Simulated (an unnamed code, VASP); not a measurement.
# TaC5: VASP beside the unnamed code

INCAR

```
  PREC = Accurate
  ENCUT = 600
  EDIFF = 1E-6
  ISMEAR = 0
  SIGMA = 0.1
  LREAL = False
  LASPH = True
  NELM = 60
  ALGO = Normal
  ISIF = 3
  LWAVE = False
  LCHARG = False
  GGA = PE
  IBRION = 2
  NSW = 90
  EDIFFG = -0.04
```

The input KPOINTS:

```
regular mesh
0
Gamma
  6 6 6
```

POSCAR

```
TaC5
1.0
   -2.3864549200      2.3864549200      4.2849747800
    2.3864549200     -2.3864549200      4.2849747800
    2.3864549200      2.3864549200     -4.2849747800
Ta C
1 5
Direct
    0.5000000000      0.5000000000      0.0000000000
    0.6256838200      0.1256838200      0.5000000000
    0.1256838200      0.6256838200      0.5000000000
    0.3743161800      0.8743161800      0.5000000000
    0.8743161800      0.3743161800      0.5000000000
    0.0000000000      0.0000000000      0.0000000000
```

Input for the unnamed code:

```yaml
crystal:
  lattice:
    - [-2.38645492, 2.38645492, 4.28497478]
    - [2.38645492, -2.38645492, 4.28497478]
    - [2.38645492, 2.38645492, -4.28497478]
  atoms:
    - { symbol: Ta, position: [0.5, 0.5, 0.0] }
    - { symbol: C, position: [0.62568382, 0.12568382, 0.5] }
    - { symbol: C, position: [0.12568382, 0.62568382, 0.5] }
    - { symbol: C, position: [0.37431618, 0.87431618, 0.5] }
    - { symbol: C, position: [0.87431618, 0.37431618, 0.5] }
    - { symbol: C, position: [0.0, 0.0, 0.0] }
basis:
  ecutwfc: 420
kpoints:
  mp_grid: { grid: [6, 6, 6] }
hamiltonian:
  xc: pbe
scf:
  occupations: { method: gaussian, width: 0.1 }
  lower_state_search: "off"
output:
  forces: true
  stress: true
  eigenvalues: true
relax:
  adjacent_minimum: "off"
  f_tol: 0.04
  max_steps: 70
  cell: { stress_tol: 0.4 }
```

Alike in both runs: task relaxation of cell and atoms; functional PBE; k mesh 6 × 6 × 6; occupations gaussian, width 0.1 eV; no spin polarisation.

```csv
,VASP,unnamed code
version,VASP 6.6.1,unnamed code
potentials or method,"VASP PAW PBE potentials, release 64 (Ta_pv, C), cutoff 600 eV","scalar-relativistic, plane waves, PAW"
valence electrons in the cell,31,33
```

```csv
,VASP,unnamed code,unnamed code less VASP
"gap on the k mesh at the Fermi level, each at its own relaxed structure (eV)",none,none,-
relaxed volume (Å³/atom),9.10,9.11,+0.002
relaxed length of the cell vector where the two differ most in proportion (Å),4.167,4.168,+0.0005
```

A gap of «none» marks a metal or a gap that the smearing closes. VASP's potentials hold 31 valence electrons a cell and the unnamed code's 33, so a difference there can come from the potentials and not from the codes.

Neither program's run includes spin-orbit coupling. Noted on VASP's run: the volume moved by over 15 %.

Cost of the runs:

- unnamed code: 228 s of wall time on 1 thread of an Intel Xeon at 2.5 GHz (Skylake/Cascade Lake), started by `dft run input.yaml --threads 1 --pin off --max-ram 2560MiB --backend cpu --events-out ev --progress --plain --runs-dir out`.

Each run was timed once on a shared host, so it is rough. The unnamed code's time covers its whole relaxation, of 15 steps. The unnamed code was a development build.
